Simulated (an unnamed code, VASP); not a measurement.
This is a calculation of Sb for the unnamed code.

Contents of input.yaml:

```yaml
crystal:
  lattice:
    - [2.1397418462, 1.2353805309, 3.7327777635]
    - [-2.1397418462, 1.2353805309, 3.7327777635]
    - [0.0, -2.4707610619, 3.7327777635]
  atoms:
    - { symbol: Sb, position: [0.76651, 0.76651, 0.76651] }
    - { symbol: Sb, position: [0.23349, 0.23349, 0.23349] }
hamiltonian:
  xc: r2scan
  pseudopotentials: { kind: paw }
kpoints:
  mp_grid: { grid: [8, 8, 8] }
scf:
  occupations: { method: fermi_dirac, width: 0.05 }
output:
  forces: true
  stress: true
  eigenvalues: true
```

Potentials or basis: unnamed-code PAW.

Command:

```sh
$ dft run input.yaml --threads 2 --pin off --max-ram 5120MiB --backend cpu --events-out ev --progress --plain --runs-dir out
```

Problem. Set up the same calculation for VASP 6.6.1. Potentials there: VASP PAW PBE potentials, release 64 (Sb_d_GW).

Solution. As run (the cutoff follows the program's own potentials):

Contents of POSCAR:

```
Sb
1.0
    2.1397418462      1.2353805309      3.7327777635
   -2.1397418462      1.2353805309      3.7327777635
    0.0000000000     -2.4707610619      3.7327777635
Sb
2
Direct
    0.7665100000      0.7665100000      0.7665100000
    0.2334900000      0.2334900000      0.2334900000
```

The input INCAR.step1:

```
SYSTEM = Sb
PREC = Accurate
ENCUT = 550
ISMEAR = -1
SIGMA = 0.05
LREAL = .FALSE.
LASPH = .TRUE.
NELM = 120
NBANDS = 22
GGA = PE
ALGO = Normal
EDIFF = 1E-5
LWAVE = .TRUE.
LCHARG = .FALSE.
GGA_COMPAT = .FALSE.
```

INCAR.step2

```
SYSTEM = Sb
PREC = Accurate
ENCUT = 550
EDIFF = 1E-6
ISMEAR = -1
SIGMA = 0.05
LREAL = .FALSE.
LASPH = .TRUE.
NELM = 120
ALGO = Normal
ISIF = 2
LWAVE = .FALSE.
LCHARG = .TRUE.
METAGGA = R2SCAN
LMIXTAU = .TRUE.
LELF = .TRUE.
LVHAR = .TRUE.
NBANDS = 22
ISTART = 1
GGA_COMPAT = .FALSE.
```

KPOINTS

```
Automatic mesh
0
G
  8 8 8
  0 0 0
```

Potentials or basis: VASP PAW PBE potentials, release 64 (Sb_d_GW).

Launch:

```sh
$ cat potpaw_PBE.64/Sb_d_GW/POTCAR > POTCAR
$ cp INCAR.step1 INCAR
$ mpirun -np 1 vasp_std > vasp.out
$ cp INCAR.step2 INCAR
$ mpirun -np 1 vasp_std > vasp.out
```

Both were run:

|  | VASP | unnamed code | unnamed code less VASP |
| --- | --- | --- | --- |
| gap on the k mesh at the Fermi level (eV) | none | none | - |
| pressure (GPa) | 2.9 | 3.0 | +0.03 |
| traceless stress, the component that is largest in VASP (GPa) | -0.33 | -0.32 | +0.008 |
| rms of the force components (eV/Å) | 0.069 | 0.060 | -0.0084 |

VASP's potentials were made for PBE, not for r2SCAN. Atom by atom the forces differ by 0.008 eV/Å (rms over components). A gap of «none» marks a metal or a gap that the smearing closes. With one functional, cell and mesh, what is left measures potentials, basis and numerics.

Neither program's run includes spin-orbit coupling.

Run times:

- unnamed code: 6 s of wall time on 2 threads of an Arm Neoverse V1, started by `dft run input.yaml --threads 2 --pin off --max-ram 5120MiB --backend cpu --events-out ev --progress --plain --runs-dir out`.

Each time is that of a single run on a shared host, so it is rough. A run may also have computed things that aren't shown. The unnamed code was a development build.
